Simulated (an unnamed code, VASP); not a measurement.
## Cs: VASP beside the unnamed code

The input INCAR:

```
PREC = Accurate
ENCUT = 520
EDIFF = 1E-6
ISMEAR = -1
SIGMA = 0.1
LREAL = False
LASPH = True
NELM = 60
ALGO = Normal
ISIF = 2
LWAVE = False
LCHARG = False
GGA = PS
NBANDS = 26
```

Contents of KPOINTS:

```
regular mesh
0
Gamma
  8 8 2
```

File POSCAR:

```
Cs
1.0
    5.5928096776      0.0000000000      0.0000000000
   -2.7964048388      4.8435152594      0.0000000000
    0.0000000000      0.0000000000     18.2661164070
Cs
4
Direct
    0.0000000000      0.0000000000      0.0000000000
    0.0000000000      0.0000000000      0.5000000000
    0.3333333333      0.6666666667      0.2500000000
    0.6666666667      0.3333333333      0.7500000000
```

Input for the unnamed code:

```yaml
crystal:
  lattice:
    - [5.5928096776, 0.0, 0.0]
    - [-2.7964048388, 4.8435152594, 0.0]
    - [0.0, 0.0, 18.266116407]
  atoms:
    - { symbol: Cs, position: [0.0, 0.0, 0.0] }
    - { symbol: Cs, position: [0.0, 0.0, 0.5] }
    - { symbol: Cs, position: [0.3333333333, 0.6666666667, 0.25] }
    - { symbol: Cs, position: [0.6666666667, 0.3333333333, 0.75] }
hamiltonian:
  xc: pbesol
  pseudopotentials:
    kind: paw
    paw:
      Cs: "pseudopotentials/Cs.paw"
basis:
  ecutwfc: 420
  fft_grid_basis: typed
kpoints:
  mp_grid: { grid: [8, 8, 2], shift: [0, 0, 0] }
magnetization:
  spin_polarized: false
scf:
  occupations: { method: fermi_dirac, width: 0.1 }
  lower_state_search: "off"
output:
  stress: true
```

Alike in both runs: task single point; functional PBEsol; k mesh 8 × 8 × 2; occupations fermi-dirac, width 0.1 eV; no spin polarisation.

```csv
,VASP,unnamed code
version,VASP 6.6.1,unnamed code
potentials or method,"VASP PAW PBE potentials, release 64 (Cs_sv)","plane waves (420 eV) with PAW, scalar-relativistic"
plane-wave cutoff (eV),520,420
valence electrons in the cell,36,36
```

```csv
,VASP,unnamed code,unnamed code less VASP
pressure (GPa),-0.2,-0.2,+0.01
```

VASP's potentials were made for PBE, not for PBEsol, and the unnamed code warns of the same on its side.

Neither program's run includes spin-orbit coupling.

Cost of the runs:

- unnamed code: 8.5 s of wall time on 2 threads of an Intel Xeon Platinum 8375C (Ice Lake).

Each run was timed once on a host shared with other jobs, which can slow it. A run may also have computed things that aren't shown. The unnamed code was a development build.
